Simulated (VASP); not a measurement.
# Ge (P6_3/mmc) in VASP: a series of runs, part 2 of 2

VASP 6.6.1.

### Step 5. Single point, LDA

This run uses another cell than the first one, of 18.05 Å³/atom.

Input file INCAR:

```
ALGO = Normal
EDIFF = 1E-7
ENCUT = 520
GGA = CA
ISIF = 2
ISMEAR = -1
LASPH = True
LCHARG = False
LREAL = False
LWAVE = False
NBANDS = 36
NELM = 100
PREC = Accurate
SIGMA = 0.1
```

Input file KPOINTS:

```
k-points
0
Gamma
  16 16 5
```

Input file POSCAR:

```
Ge
1.0
    2.9685871506      0.0000000000      0.0000000000
   -1.4842935753      2.5708718857      0.0000000000
    0.0000000000      0.0000000000      9.4616432492
Ge
4
Direct
    0.0000000000      0.0000000000      0.0000000000
    1.0000000000      0.0000000000      0.5000000000
    0.3333333333      0.6666666667      0.2500000000
    0.6666666667      0.3333333333      0.7500000000
```

Potentials or basis: VASP PAW LDA potentials, release 64 (Ge_d).

Launch:

```sh
$ cat potpaw_LDA.64/Ge_d/POTCAR > POTCAR
$ mpirun -np 1 vasp_std > vasp.out
```

OUTCAR:

```text
EDIFF = 1E-7
   ENCUT = 520
   GGA = CA
   ISIF = 2
   ISMEAR = -1
   LASPH = True
   LREAL = False
   NELM = 100
   PREC = Accurate

 ion  position               nearest neighbor table
   1  0.000  0.000  0.000-
   2  0.000  0.000  0.500-
   3  0.333  0.667  0.250-
   4  0.667  0.333  0.750-

  LATTYP: Found a hexagonal cell.
 ALAT       =     2.9685871506
 C/A-ratio  =     3.1872546667

  Lattice vectors:

 A1 = (   2.9685871506,   0.0000000000,   0.0000000000)
 A2 = (  -1.4842935753,   2.5708718857,   0.0000000000)
 A3 = (   0.0000000000,   0.0000000000,   9.4616432492)

Analysis of symmetry for initial positions (statically):
=====================================================================
 Subroutine PRICEL returns:
 Original cell was already a primitive cell.

 Routine SETGRP: Setting up the symmetry group for a
 hexagonal supercell.

 Subroutine GETGRP returns: Found 24 space group operations
 (whereof 12 operations were pure point group operations)
 out of a pool of 24 trial point group operations.

The static configuration has the point symmetry D_3d.
 The point group associated with its full space group is D_6h.

Analysis of symmetry for dynamics (positions and initial velocities):
=====================================================================
 Subroutine PRICEL returns:
 Original cell was already a primitive cell.

 Routine SETGRP: Setting up the symmetry group for a
 hexagonal supercell.

 Subroutine GETGRP returns: Found 24 space group operations
 (whereof 12 operations were pure point group operations)
 out of a pool of 24 trial point group operations.

The dynamic configuration has the point symmetry D_3d.
 The point group associated with its full space group is D_6h.

 Subroutine INISYM returns: Found 24 space group operations
 (whereof 12 operations are pure point group operations),
 and found     1 'primitive' translations

----------------------------------------------------------------------------------------

                                     Primitive cell

  volume of cell :      72.2099

  direct lattice vectors                    reciprocal lattice vectors
     2.968587151  0.000000000  0.000000000     0.336860584  0.194486549  0.000000000
    -1.484293575  2.570871886  0.000000000     0.000000000  0.388973097  0.000000000
     0.000000000  0.000000000  9.461643249     0.000000000  0.000000000  0.105689886

  length of vectors
     2.968587151  2.968587151  9.461643249     0.388973097  0.388973097  0.105689886

  position of ions in fractional coordinates (direct lattice)
     0.000000000  0.000000000  0.000000000
     0.000000000  0.000000000  0.500000000
     0.333333333  0.666666667  0.250000000
     0.666666667  0.333333333  0.750000000

  ion indices of the primitive-cell ions
   primitive index   ion index
                 1           1
                 2           2
                 3           3
                 4           4

----------------------------------------------------------------------------------------

 KPOINTS: k-points

Automatic generation of k-mesh.
 Grid dimensions read from file:
 generate k-points for:   16   16    5

 Generating k-lattice:

  Cartesian coordinates                     Fractional coordinates (reciprocal lattice)
     0.021053786  0.012155409  0.000000000     0.062500000  0.000000000  0.000000000
     0.000000000  0.024310819  0.000000000     0.000000000  0.062500000  0.000000000
     0.000000000  0.000000000  0.021137977     0.000000000  0.000000000  0.200000000

  Length of vectors
     0.024310819  0.024310819  0.021137977

  Shift w.r.t. Gamma in fractional coordinates (k-lattice)
     0.000000000  0.000000000  0.000000000

 Subroutine IBZKPT returns following result:
 ===========================================

 Found     90 irreducible k-points:

 Following reciprocal coordinates:
            Coordinates               Weight
  0.000000  0.000000  0.000000      1.000000
  0.062500  0.000000  0.000000      6.000000
  0.125000  0.000000  0.000000      6.000000
  0.187500  0.000000  0.000000      6.000000
  0.250000  0.000000  0.000000      6.000000
  0.312500 -0.000000  0.000000      6.000000
[... 16 lines left out ...]
  0.187500  0.187500  0.000000      6.000000
  0.250000  0.187500  0.000000     12.000000
 [... further k-points ...]
   k-points           NKPTS =     90   k-points in BZ     NKDIM =     90   number of bands    NBANDS=     36
   number of dos      NEDOS =    301   number of ions     NIONS =      4
   total plane-waves  NPLWV =  40320
   dimension x,y,z NGX =    24 NGY =   24 NGZ =   70
   dimension x,y,z NGXF=    48 NGYF=   48 NGZF=  140
   ions per type =               4
   NGX,Y,Z   is equivalent  to a cutoff of  13.44, 13.44, 12.30 a.u.
   NGXF,Y,Z  is equivalent  to a cutoff of  26.88, 26.88, 24.60 a.u.
 SYSTEM =  unknown system
   PREC   = accura    normal or accurate (medium, high low for compatibility)
   ISTART =      0    job   : 0-new  1-cont  2-samecut
   ICHARG =      2    charge: 1-file 2-atom 10-const
   ISPIN  =      1    spin polarized calculation?
   LNONCOLLINEAR =      F non collinear calculations
   LSORBIT =      F    spin-orbit coupling
   LASPH  =      T    aspherical Exc in radial PAW
   ENCUT  =  520.0 eV  38.22 Ry    6.18 a.u.   5.52  5.52 17.59*2*pi/ulx,y,z
   NELM   =    100;   NELMIN=  2; NELMDL= -5     # of ELM steps
   EDIFF  = 0.1E-06   stopping-criterion for ELM
   LREAL  =      F    real-space projection
   EDIFFG = 0.1E-05   stopping-criterion for IOM
   NSW    =      0    number of steps for IOM
   IBRION =     -1    ionic relax: 0-MD 1-quasi-New 2-CG
   NFREE  =      0    steps in history (QN), initial steepest desc. (CG)
   ISIF   =      2    stress and relaxation
   ISYM   =      2    0-nonsym 1-usesym 2-fastsym
   POTIM  = 0.5000    time-step for ionic-motion
   TEBEG  =    0.0;   TEEND  =   0.0 temperature during run
   PSTRESS=    0.0 pullay stress
   NELECT =      56.0000    total number of electrons
   NUPDOWN=      -1.0000    fix difference up-down
   EMIN   =  10.00;   EMAX   =-10.00  energy-range for DOS
   EFERMI =   0.00;   METHOD = LEGACY
   ISMEAR =    -1;   SIGMA  =   0.10  broadening in eV -4-tet -1-fermi 0-gaus
   EFERMI_NEDOS =   21; number of points for ismear=-14 and -15
   IALGO  =     38    algorithm
   IMIX   =      4    mixing-type and parameters
     AMIX     =   0.40;   BMIX     =  1.00
     AMIX_MAG =   1.60;   BMIX_MAG =  1.00
  volume/ion in A,a.u.               =      18.05       121.82
  Fermi-wavevector in a.u.,A,eV,Ry     =   1.504083  2.842305 30.780007  2.262267
  Thomas-Fermi vector in A             =   2.615109
   LORBIT       =      0    0 simple, 1 ext, 2 COOP (PROOUT), +10 PAW based schemes
   GGA     = CA    functional components
   LHFCALC =     F    Hartree Fock is set to
   AEXX    =    0.0000 exact exchange contribution
   IVDW    =     0    specifies the selected vdW correction
   LEPSILON=     F    determine dielectric tensor
   LRPA    =     F    only Hartree local field effects (RPA)
 non-spin polarized calculation
  energy-cutoff  :      520.00
  volume of cell :       72.21
 maximum number of plane-waves:      1991
 NGX is ok and might be reduce to    24

 number of electron      55.9999953 magnetization

 Free energy of the ion-electron system (eV)
  ---------------------------------------------------
  ext. energy  EPLUGINS =         0.00000000
  ---------------------------------------------------
  free energy    TOTEN  =       -19.53409587 eV

  energy without entropy =      -19.46770589  energy(sigma->0) =      -19.50090088

 E-fermi :   7.0647     XC(G=0): -11.8019

 val. band max:        7.0355283266   @ k =   0.0625   0.0625   0.2000
 cond. band min:       7.0940807797   @ k =   0.2500   0.0000   0.2000
 fundamental gap:      0.0585524532
 Fermi energy:         7.0647380035

 k-point     1 :       0.0000    0.0000    0.0000
  band No.  band energies     occupation
      1     -17.8431      2.00000
      2     -17.8407      2.00000
      3     -17.8340      2.00000
      4     -17.8340      2.00000
      5     -17.8252      2.00000
      6     -17.8252      2.00000
[... 28 lines left out ...]
     35      15.9157      0.00000
     36      16.7708      0.00000
[... 866 lines left out ...]
      6     -17.8201      2.00000
[... 28 lines left out ...]
     35      11.8770      0.00000
     36      11.9601      0.00000

 [... further k-points ...]

------------------------ aborting loop because EDIFF is reached ----------------------------------------

  FORCE on cell =-STRESS in cart. coord.  units (eV):
  Direction    XX          YY          ZZ          XY          YZ          ZX
  --------------------------------------------------------------------------------------
  -------------------------------------------------------------------------------------
  Total        0.4018346      0.4018346      0.7602854     -0.0000000     -0.0000000     -0.0000000
  in kB        8.9158172      8.9158172     16.8690416     -0.0000000     -0.0000000     -0.0000000
  external PRESSURE =      11.5668920 kB  Pullay stress =       0.0000000 kB

 VOLUME and BASIS-vectors are now :
 -----------------------------------------------------------------------------
  energy-cutoff  :      520.00
  volume of cell :       72.21
      direct lattice vectors                 reciprocal lattice vectors
     2.968587151  0.000000000  0.000000000     0.336860584  0.194486549  0.000000000
    -1.484293575  2.570871886  0.000000000     0.000000000  0.388973097  0.000000000
     0.000000000  0.000000000  9.461643249     0.000000000  0.000000000  0.105689886

 POSITION                                       TOTAL-FORCE (eV/Angst)
 -----------------------------------------------------------------------------------
      0.00000      0.00000      0.00000         0.000000      0.000000     -0.000000
      0.00000      0.00000      4.73082         0.000000      0.000000     -0.000000
     -0.00000      1.71391      2.36541        -0.000000      0.000000     -0.000000
      1.48429      0.85696      7.09623         0.000000     -0.000000      0.000000
 -----------------------------------------------------------------------------------
    total drift:                               -0.000000      0.000000      0.000000

  FREE ENERGIE OF THE ION-ELECTRON SYSTEM (eV)
  ---------------------------------------------------
  free  energy   TOTEN  =       -19.5340958662 eV

  energy  without entropy=      -19.4677058906  energy(sigma->0) =      -19.50090088
```

stdout:

```text
POSCAR found type information on POSCAR Ge
 POSCAR found :  1 types and       4 ions
 scaLAPACK will be used
 LDA part: xc-table for (Slater(with rela. corr.)+CA(PZ))
 , standard interpolation
 POSCAR, INCAR and KPOINTS ok, starting setup
 FFT: planning ... GRIDC
 FFT: planning ... GRID_SOFT
 FFT: planning ... GRID
 WAVECAR not read
 entering main loop
```

It took 1.8 min on 1 thread of Intel Xeon 6975P-C (Granite Rapids), shared host; peak memory 0.27 GiB.

What came out:

| Quantity | Value |
| --- | --- |
| Free energy | -19.5341 eV |
| Pressure | 1.2 GPa |
| Band gap on the k mesh | zero (bands 28 and 29 overlap by 9.63 eV) |

Levels at points of the mesh, in eV from the Fermi level:
```
           k point  band 24  band 25  band 26  band 27  band 28  band 29  band 30  band 31  band 32  band 33
(0.00, 0.00, 0.00)    -7.78    -5.75     1.61     1.61     6.65     6.65     7.50     7.50     7.72     7.72
(0.50, 0.00, 0.00)    -6.39    -5.56    -5.19    -2.18    -1.74    -0.52     0.45     2.38     4.02     4.05
```

### Step 6. Summary

| cell | k mesh | gap on the mesh (eV) | pressure (GPa) |
| --- | --- | --- | --- |
| a = 3.008, b = 3.008, c = 9.586 Å, angles 90.0, 90.0, 120.0°, 4 atoms | 14 × 14 × 4 | none | -2.3 |
| a = 3.046, b = 3.046, c = 9.708 Å, angles 90.0, 90.0, 120.0°, 4 atoms | 14 × 14 × 4 | none | -4.8 |
| a = 3.083, b = 3.083, c = 9.826 Å, angles 90.0, 90.0, 120.0°, 4 atoms | 14 × 14 × 4 | none | -6.8 |
| a = 2.969, b = 2.969, c = 9.462 Å, angles 90.0, 90.0, 120.0°, 4 atoms | 16 × 16 × 5 | none | 1.2 |

Alike in all rows: task single point; level LDA; potentials or basis VASP PAW LDA potentials, release 64 (Ge_d); no spin polarisation; cutoff (eV) 520; smearing fermi-dirac 0.1 eV.

Caveats: the cell stands under tension (at least some runs).

Total energies depend on the potentials used, so only differences within one code and one set of settings carry meaning.

The gap in the log of VASP goes by the Fermi energy; the results here count the filled bands.